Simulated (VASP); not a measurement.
Input of a VASP 6.6.1 run:

INCAR

```
  PREC = Accurate
  ENCUT = 520
  EDIFF = 1E-6
  ISMEAR = -1
  SIGMA = 0.02
  LREAL = False
  LASPH = True
  NELM = 120
  ALGO = Normal
  ISIF = 2
  LWAVE = False
  LCHARG = False
  GGA = PE
  IVDW = 12
  NBANDS = 53
  GGA_COMPAT = False
```

The input KPOINTS:

```
Automatic mesh
0
Gamma
  1 1 1
```

Contents of POSCAR:

```
ZnH12Cl2O6
1.0
    6.2658270000      0.0000000000      0.0000000000
    0.0000000000      6.2658270000      0.0000000000
    0.0000000000      0.0000000000      6.2658270000
O H Zn Cl
6 12 1 2
Direct
    0.7736249341      0.8109065252      0.2034208733
    0.3301399799      0.0764783324      0.2420111503
    0.7878130054      0.2031176411      0.9759286364
    0.4677594833      0.5389551930      0.1091476033
    0.1476102037      0.0461391609      0.8901458658
    0.1066898272      0.6968114504      0.5107705655
    0.7651184752      0.9045733309      0.0741163138
    0.6974977126      0.6734625772      0.1788271524
    0.3155369594      0.2181356108      0.2090226877
    0.2841125361      0.0385264387      0.0722969211
    0.7427431367      0.3410722958      1.0534124227
    0.7435091968      0.2317331774      0.8272970192
    0.3832853987      0.5827482948      0.2276315640
    0.4251314312      0.5995856572     -0.0237478628
    0.1091795225     -0.0730310620      0.7834719982
    0.0200133199      0.1159623462      0.9408335085
   -0.0302434140      0.6198862497      0.5195962161
    0.0597526871      0.8008679461      0.4088845734
    0.5745929468      0.0045963605      0.4261847638
    0.5569416455      0.8268661104      0.7381308166
    0.7926647193      0.2858840501      0.4739996811
```

Potentials or basis: VASP PAW PBE potentials, release 64 (O, H, Zn, Cl).

The run is started by

```sh
$ cat potpaw_PBE.64/O/POTCAR potpaw_PBE.64/H/POTCAR potpaw_PBE.64/Zn/POTCAR potpaw_PBE.64/Cl/POTCAR > POTCAR
$ mpirun -np 1 vasp_gam > vasp.out
```

Task: What does it give for the largest force?

Result: 3.950 eV/Å.

Task: Predict the pressure.

Result: 0.8 GPa.

Task: Predict the dispersion energy per atom.

Result: -0.057 eV.

Stress tensor (GPa, compression positive):
```
 1.75 -0.27 -0.17
-0.27  1.44 -1.02
-0.17 -1.02 -0.76
```

Caveat: the k points lie up to 1.00 Å⁻¹ apart, too coarse for converged energies, forces and pressures.

The PBE+D3(BJ) single point behind this (21 atoms in its input) took 18 s of wall time on one MPI rank of Intel Xeon 8481C. The host was shared with other jobs.
